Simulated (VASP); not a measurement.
# TaS2 (r_r2.b) in VASP: single point with PBEsol+D4

Aim: the single point of TaS2 (r_r2.b) with PBEsol+D4.

Program: VASP 6.6.1. These are calculated values, not measurements. Logs are shortened: lines on timing, memory, paths and dates and some standing lists are left out, and cuts for length are marked.

## 1. The cell of the first run

The cell holds a slab with vacuum, 3 atoms: a = 3.268 Å, b = 3.268 Å, c = 24.680 Å, α = 90.00°, β = 90.00°, γ = 120.00°.

## 2. Single point, PBEsol+D4

Contents of INCAR:

```
SYSTEM = TaS2
ALGO = Normal
DIPOL = 0.5 0.5 0.638
EDIFF = 1E-6
ENCUT = 400
GGA = PS
GGA_COMPAT = .False.
IDIPOL = 3
ISIF = 2
ISMEAR = 0
IVDW = 13
LASPH = .True.
LCHARG = .False.
LDIPOL = .True.
LREAL = .False.
LWAVE = .False.
NBANDS = 18
NELM = 120
NELMDL = -8
PREC = Accurate
SIGMA = 0.04
```

Contents of KPOINTS:

```
k-points
0
Gamma
  12 12 1
  0 0 0
```

Contents of POSCAR:

```
TaS2
1.0
    3.2678453115      0.0000000000      0.0000000000
   -1.6339226558      2.8300370554      0.0000000000
    0.0000000000      0.0000000000     24.6800000000
S Ta
2 1
Direct
    0.6666666667      0.3333333333      0.5747766844
    0.6666666667      0.3333333333      0.7016073348
    0.3333333333      0.6666666667      0.6380589707
```

Potentials or basis: VASP PAW PBE potentials, release 64 (S, Ta_pv).

Launch:

```sh
$ cat potpaw_PBE.64/S/POTCAR potpaw_PBE.64/Ta_pv/POTCAR > POTCAR
$ mpirun -np 1 vasp_std > vasp.out
```

OUTCAR:

```text
SYSTEM = TaS2
   EDIFF = 1E-6
   ENCUT = 400
   GGA = PS
   ISIF = 2
   ISMEAR = 0
   IVDW = 13
   LASPH = .True.
   LREAL = .False.
   NELM = 120
   NELMDL = -8
   PREC = Accurate

 ion  position               nearest neighbor table
   1  0.667  0.333  0.575-   3 2.45   3 2.45   3 2.45
   2  0.667  0.333  0.702-   3 2.45   3 2.45   3 2.45
   3  0.333  0.667  0.638-   1 2.45   1 2.45   1 2.45   2 2.45   2 2.45   2 2.45

  LATTYP: Found a hexagonal cell.
 ALAT       =     3.2678453115
 C/A-ratio  =     7.5523770703

  Lattice vectors:

 A1 = (   3.2678453115,   0.0000000000,   0.0000000000)
 A2 = (  -1.6339226558,   2.8300370554,   0.0000000000)
 A3 = (   0.0000000000,   0.0000000000,  24.6800000000)

Analysis of symmetry for initial positions (statically):
=====================================================================
 Subroutine PRICEL returns:
 Original cell was already a primitive cell.

 Routine SETGRP: Setting up the symmetry group for a
 hexagonal supercell.

 Subroutine GETGRP returns: Found  6 space group operations
 (whereof  6 operations were pure point group operations)
 out of a pool of 24 trial point group operations.

The static configuration has the point symmetry C_3v.

Analysis of symmetry for dynamics (positions and initial velocities):
=====================================================================
 Subroutine PRICEL returns:
 Original cell was already a primitive cell.

 Routine SETGRP: Setting up the symmetry group for a
 hexagonal supercell.

 Subroutine GETGRP returns: Found  6 space group operations
 (whereof  6 operations were pure point group operations)
 out of a pool of 24 trial point group operations.

The dynamic configuration has the point symmetry C_3v.

 Subroutine INISYM returns: Found  6 space group operations
 (whereof  6 operations are pure point group operations),
 and found     1 'primitive' translations

----------------------------------------------------------------------------------------

                                     Primitive cell

  volume of cell :     228.2437

  direct lattice vectors                    reciprocal lattice vectors
     3.267845311  0.000000000  0.000000000     0.306012037  0.176676132  0.000000000
    -1.633922656  2.830037055  0.000000000     0.000000000  0.353352264  0.000000000
     0.000000000  0.000000000 24.680000000     0.000000000  0.000000000  0.040518639

  length of vectors
     3.267845311  3.267845312 24.680000000     0.353352264  0.353352264  0.040518639

  position of ions in fractional coordinates (direct lattice)
     0.666666667  0.333333333  0.574776684
     0.666666667  0.333333333  0.701607335
     0.333333333  0.666666667  0.638058971

  ion indices of the primitive-cell ions
   primitive index   ion index
                 1           1
                 2           2
                 3           3

----------------------------------------------------------------------------------------

 KPOINTS: k-points

Automatic generation of k-mesh.
 Grid dimensions read from file:
 generate k-points for:   12   12    1

 Generating k-lattice:

  Cartesian coordinates                     Fractional coordinates (reciprocal lattice)
     0.025501003  0.014723011  0.000000000     0.083333333 -0.000000000  0.000000000
     0.000000000  0.029446022  0.000000000     0.000000000  0.083333333  0.000000000
     0.000000000  0.000000000  0.040518639     0.000000000  0.000000000  1.000000000

  Length of vectors
     0.029446022  0.029446022  0.040518639

  Shift w.r.t. Gamma in fractional coordinates (k-lattice)
     0.000000000  0.000000000  0.000000000

 Subroutine IBZKPT returns following result:
 ===========================================

 Found     19 irreducible k-points:

 Following reciprocal coordinates:
            Coordinates               Weight
  0.000000  0.000000  0.000000      1.000000
  0.083333  0.000000  0.000000      6.000000
  0.166667 -0.000000  0.000000      6.000000
  0.250000 -0.000000  0.000000      6.000000
  0.333333 -0.000000  0.000000      6.000000
  0.416667 -0.000000  0.000000      6.000000
[... 11 lines left out ...]
  0.333333  0.250000  0.000000     12.000000
  0.333333  0.333333  0.000000      2.000000
   k-points           NKPTS =     19   k-points in BZ     NKDIM =     19   number of bands    NBANDS=     18
   number of dos      NEDOS =    301   number of ions     NIONS =      3
   total plane-waves  NPLWV =  93312
   dimension x,y,z NGX =    24 NGY =   24 NGZ =  162
   dimension x,y,z NGXF=    48 NGYF=   48 NGZF=  324
   ions per type =               2   1
   NGX,Y,Z   is equivalent  to a cutoff of  12.21, 12.21, 10.91 a.u.
   NGXF,Y,Z  is equivalent  to a cutoff of  24.42, 24.42, 21.82 a.u.
 SYSTEM =  TaS2
   PREC   = accura    normal or accurate (medium, high low for compatibility)
   ISTART =      0    job   : 0-new  1-cont  2-samecut
   ICHARG =      2    charge: 1-file 2-atom 10-const
   ISPIN  =      1    spin polarized calculation?
   LNONCOLLINEAR =      F non collinear calculations
   LSORBIT =      F    spin-orbit coupling
   LASPH  =      T    aspherical Exc in radial PAW
   ENCUT  =  400.0 eV  29.40 Ry    5.42 a.u.   5.33  5.33 40.25*2*pi/ulx,y,z
   NELM   =    120;   NELMIN=  2; NELMDL= -8     # of ELM steps
   EDIFF  = 0.1E-05   stopping-criterion for ELM
   LREAL  =      F    real-space projection
   EDIFFG = 0.1E-04   stopping-criterion for IOM
   NSW    =      0    number of steps for IOM
   IBRION =     -1    ionic relax: 0-MD 1-quasi-New 2-CG
   NFREE  =      0    steps in history (QN), initial steepest desc. (CG)
   ISIF   =      2    stress and relaxation
   ISYM   =      2    0-nonsym 1-usesym 2-fastsym
   POTIM  = 0.5000    time-step for ionic-motion
   TEBEG  =    0.0;   TEEND  =   0.0 temperature during run
   PSTRESS=    0.0 pullay stress
   NELECT =      23.0000    total number of electrons
   NUPDOWN=      -1.0000    fix difference up-down
   EMIN   =  10.00;   EMAX   =-10.00  energy-range for DOS
   EFERMI =   0.00;   METHOD = LEGACY
   ISMEAR =     0;   SIGMA  =   0.04  broadening in eV -4-tet -1-fermi 0-gaus
   EFERMI_NEDOS =   21; number of points for ismear=-14 and -15
   IALGO  =     38    algorithm
   IMIX   =      4    mixing-type and parameters
     AMIX     =   0.40;   BMIX     =  1.00
     AMIX_MAG =   1.60;   BMIX_MAG =  1.00
  volume/ion in A,a.u.               =      76.08       513.42
  Fermi-wavevector in a.u.,A,eV,Ry     =   0.761818  1.439627  7.896366  0.580367
  Thomas-Fermi vector in A             =   1.861142
   LORBIT       =      0    0 simple, 1 ext, 2 COOP (PROOUT), +10 PAW based schemes
   GGA     = PS    functional components
   LHFCALC =     F    Hartree Fock is set to
   AEXX    =    0.0000 exact exchange contribution
   IVDW    =    13    specifies the selected vdW correction
   LEPSILON=     F    determine dielectric tensor
   LRPA    =     F    only Hartree local field effects (RPA)
 non-spin polarized calculation
 Gauss-broadening in eV      SIGMA  =   0.04
  energy-cutoff  :      400.00
  volume of cell :      228.24
 maximum number of plane-waves:      4197
 NGX is ok and might be reduce to    24
   NGX = 11   NGY = 11   NGZ = 81

 dipolmoment           0.000000      0.000000     -0.000001 electrons x Angstroem

 number of electron      22.9999997 magnetization

 dipolmoment           0.000000      0.000000      0.000801 electrons x Angstroem

 Free energy of the ion-electron system (eV)
  ---------------------------------------------------
  ext. energy  EPLUGINS =         0.00000000
  ---------------------------------------------------
  free energy    TOTEN  =       -24.58734999 eV

  energy without entropy =      -24.58603961  energy(sigma->0) =      -24.58669480

 E-fermi :  -3.2894     XC(G=0):  -3.0398

 val. band max:       -3.2950250725   @ k =   0.2500  -0.0000   0.0000
 cond. band min:      -3.1937424219   @ k =   0.3333   0.1667   0.0000
 fundamental gap:      0.1012826505
 Fermi energy:        -3.2893624967

 k-point     1 :       0.0000    0.0000    0.0000
  band No.  band energies     occupation
      1     -37.5977      2.00000
      2     -37.4370      2.00000
      3     -37.4370      2.00000
      4     -17.4275      2.00000
      5     -15.7933      2.00000
      6      -9.0278      2.00000
[... 10 lines left out ...]
     17       1.6644      0.00000
     18       2.4265      0.00000

 k-point     2 :       0.0833    0.0000    0.0000
  band No.  band energies     occupation
      1     -37.5929      2.00000
      2     -37.4628      2.00000
      3     -37.4429      2.00000
      4     -17.3198      2.00000
      5     -15.7605      2.00000
      6      -8.8985      2.00000
[... 10 lines left out ...]
     17       2.1132      0.00000
     18       2.5601      0.00000

 k-point     3 :       0.1667   -0.0000    0.0000
  band No.  band energies     occupation
      1     -37.5795      2.00000
      2     -37.5327      2.00000
      3     -37.4588      2.00000
      4     -17.0148      2.00000
      5     -15.6678      2.00000
      6      -8.5485      2.00000
[... 10 lines left out ...]
     17       2.7866      0.00000
     18       2.9415      0.00000

 k-point     4 :       0.2500   -0.0000    0.0000
  band No.  band energies     occupation
      1     -37.6265      2.00000
      2     -37.5611      2.00000
      3     -37.4805      2.00000
      4     -16.5671      2.00000
      5     -15.5326      2.00000
      6      -8.1880      2.00000
[... 270 lines left out ...]
      4     -15.5188      2.00000
      5     -15.2009      2.00000
      6      -8.4028      2.00000
[... 10 lines left out ...]
     17       4.0287      0.00000
     18       4.9932      0.00000

 k-point    18 :       0.3333    0.2500    0.0000
  band No.  band energies     occupation
      1     -37.7457      2.00000
      2     -37.6316      2.00000
      3     -37.5175      2.00000
      4     -15.2972      2.00000
      5     -15.1258      2.00000
      6      -8.3614      2.00000
[... 10 lines left out ...]
     17       3.5802      0.00000
     18       4.8303      0.00000

 k-point    19 :       0.3333    0.3333    0.0000
  band No.  band energies     occupation
      1     -37.7180      2.00000
      2     -37.6749      2.00000
      3     -37.5150      2.00000
      4     -15.2167      2.00000
      5     -15.0934      2.00000
      6      -8.3942      2.00000
[... 10 lines left out ...]
     17       3.8889      0.00000
     18       4.2009      0.00000

------------------------ aborting loop because EDIFF is reached ----------------------------------------

 vacuum level on the upper side and lower side of the slab       (xc-potential included)        -0.001        -0.016

  DFT-D4 for vdW energy calculation

  Edisp (eV):   -0.37376

  FORCE on cell =-STRESS in cart. coord.  units (eV):
  Direction    XX          YY          ZZ          XY          YZ          ZX
  --------------------------------------------------------------------------------------
  -------------------------------------------------------------------------------------
  Total       0.56478     0.56478     0.03873    -0.00000     0.00000     0.00000
  in kB       3.96452     3.96452     0.27185    -0.00000     0.00000     0.00000
  external pressure =        2.73 kB  Pullay stress =        0.00 kB

 VOLUME and BASIS-vectors are now :
 -----------------------------------------------------------------------------
  energy-cutoff  :      400.00
  volume of cell :      228.24
      direct lattice vectors                 reciprocal lattice vectors
     3.267845311  0.000000000  0.000000000     0.306012037  0.176676132  0.000000000
    -1.633922656  2.830037055  0.000000000     0.000000000  0.353352264  0.000000000
     0.000000000  0.000000000 24.680000000     0.000000000  0.000000000  0.040518639

 POSITION                                       TOTAL-FORCE (eV/Angst)
 -----------------------------------------------------------------------------------
      1.63392      0.94335     14.18549         0.000000     -0.000000     -0.059816
      1.63392      0.94335     17.31567         0.000000      0.000000     -0.021822
     -0.00000      1.88669     15.74730        -0.000000      0.000000      0.081638
 -----------------------------------------------------------------------------------
    total drift:                               -0.000000      0.000000     -0.000464

  FREE ENERGIE OF THE ION-ELECTRON SYSTEM (eV)
  ---------------------------------------------------
  free  energy   TOTEN  =       -24.9611053601 eV

  energy  without entropy=      -24.9597949743  energy(sigma->0) =      -24.96045017

 vacuum level on the upper side and lower side of the slab         2.621         2.612
```

Wall time 1.8 min (1 thread of AMD EPYC 7R13 (Zen 3), shared host); peak memory 0.27 GiB.

What came out:

```
Free energy                : -24.9611 eV
Largest force              : 0.082 eV/Å
Dispersion energy per atom : -0.125 eV
```

Forces in eV/Å, atoms in the order of the input:
```
S    0.000  0.000 -0.060
S    0.000  0.000 -0.022
Ta   0.000  0.000  0.082
```

Levels at points of the mesh, in eV from the Fermi level:
```csv
k point,band 8,band 9,band 10,band 11,band 12,band 13,band 14,band 15
"(0.00, 0.00, 0.00)",-2.31,-1.61,-1.12,-1.12,0.96,3.49,3.49,3.57
"(0.50, 0.00, 0.00)",-3.85,-2.85,-1.59,-1.05,-0.27,3.96,4.32,4.60
```

Caveat: the PAW data sets were made with another functional, which shifts forces and pressure a little; spin-orbit coupling is left out, which moves the levels of the heavy elements.
